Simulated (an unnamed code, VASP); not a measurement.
# Two plane-wave programs on AlCl

The input POSCAR:

```
AlCl
1.0
    0.0000000000      2.8486347600      2.8486347600
    2.8486347600      0.0000000000      2.8486347600
    2.8486347600      2.8486347600      0.0000000000
Al Cl
1 1
Direct
    0.5000000000      0.5000000000      0.5000000000
    0.0000000000      0.0000000000      0.0000000000
```

Contents of INCAR.step1:

```
SYSTEM = AlCl
PREC     = Accurate       ! precision mode
ENCUT    = 400            ! plane-wave cutoff, eV
EDIFF    = 1E-5           ! SCF threshold, eV
ISMEAR   = -1             ! smearing method
SIGMA    = 0.05           ! smearing width, eV
LREAL    = .FALSE.        ! projectors in reciprocal space
LASPH    = .TRUE.         ! aspherical terms in the spheres
NELM     = 120            ! most SCF steps
ALGO     = Normal         ! electronic algorithm
ISIF     = 2              ! what is computed and relaxed
LWAVE    = .TRUE.         ! write WAVECAR
LCHARG   = .FALSE.        ! write CHGCAR
GGA      = PE             ! functional
NBANDS   = 12             ! bands
GGA_COMPAT= .FALSE.
```

INCAR.step2

```
SYSTEM = AlCl
PREC     = Accurate       ! precision mode
ENCUT    = 400            ! plane-wave cutoff, eV
EDIFF    = 1E-6           ! SCF threshold, eV
ISMEAR   = -1             ! smearing method
SIGMA    = 0.05           ! smearing width, eV
LREAL    = .FALSE.        ! projectors in reciprocal space
LASPH    = .TRUE.         ! aspherical terms in the spheres
NELM     = 120            ! most SCF steps
ALGO     = Normal         ! electronic algorithm
ISIF     = 2              ! what is computed and relaxed
LWAVE    = .FALSE.        ! write WAVECAR
LCHARG   = .FALSE.        ! write CHGCAR
GGA      = PE             ! functional
LHFCALC  = .TRUE.         ! exact exchange
AEXX     = 0.25           ! exact-exchange fraction
PRECFOCK = Normal       
ISTART   = 1            
NBANDS   = 12             ! bands
GGA_COMPAT= .FALSE.
```

The input KPOINTS:

```
regular mesh
0
G
  4 4 4
  0 0 0
```

File input.yaml:

```yaml
crystal:
  lattice:
    - [0.0, 2.84863476, 2.84863476]
    - [2.84863476, 0.0, 2.84863476]
    - [2.84863476, 2.84863476, 0.0]
  atoms:
    - { symbol: Al, position: [0.5, 0.5, 0.5] }
    - { symbol: Cl, position: [0.0, 0.0, 0.0] }
hamiltonian:
  xc: pbe0
  pseudopotentials: { kind: paw }
kpoints:
  mp_grid: { grid: [4, 4, 4] }
  band_path:
    path:
      - [[0.0, 0.0, 0.0], [0.5, 0.0, 0.5], [0.5, 0.25, 0.75], [0.375, 0.375, 0.75], [0.0, 0.0, 0.0], [0.5, 0.5, 0.5], [0.625, 0.25, 0.625], [0.5, 0.25, 0.75], [0.5, 0.5, 0.5], [0.375, 0.375, 0.75]]
      - [[0.625, 0.25, 0.625], [0.5, 0.0, 0.5]]
    npoints: 4
scf:
  occupations: { method: fermi_dirac, width: 0.05 }
  n_extra_bands: 6
output:
  forces: true
  stress: true
  eigenvalues: true
  fatbands: false
```

Alike in both runs: functional PBE0; k mesh 4 × 4 × 4; occupations fermi-dirac, width 0.05 eV; no spin polarisation.

```csv
,VASP,unnamed code
version,VASP 6.6.1,unnamed code
potentials or method,"VASP PAW PBE potentials, release 64 (Al, Cl)",unnamed-code PAW
plane-wave cutoff (eV),400,420
valence electrons in the cell,10,10
task,single point,band structure
```

VASP gave:

| Property | Result |
| --- | --- |
| gap on the k mesh at the Fermi level (eV) | 0.78 |
| least direct gap on the mesh (eV) | 0.78 |
| pressure (GPa) | 4.2 |

Q: Estimate the unnamed code's values.

A: gap on the k mesh at the Fermi level (eV): 0.62; least direct gap on the mesh (eV): 0.62; pressure (GPa): 4.5.

The functional is the same, so the differences come from potentials, cutoffs and numerics.

The k mesh is coarse, so the values compare programs but aren't converged. Noted on the unnamed code's run: the k mesh misses the band edges, so the gap on the mesh is wider than the one along the path.

Cost of the runs:

|  | VASP | unnamed code |
| --- | --- | --- |
| wall time | not given | 18 s |
| run on | 1 core | 2 threads |
| processor | Intel Xeon 8481C | AMD EPYC 9R45 (Zen 5) |
| launch command | `mpirun -np 1 vasp_std > vasp.out` | `dft run input.yaml --threads 2 --pin off --max-ram 5632MiB --backend cpu --events-out ev --progress --plain --runs-dir out` |

Each time is that of a single run on a shared host, so it is rough. A run may also have computed things that aren't shown. The unnamed code was a development build.
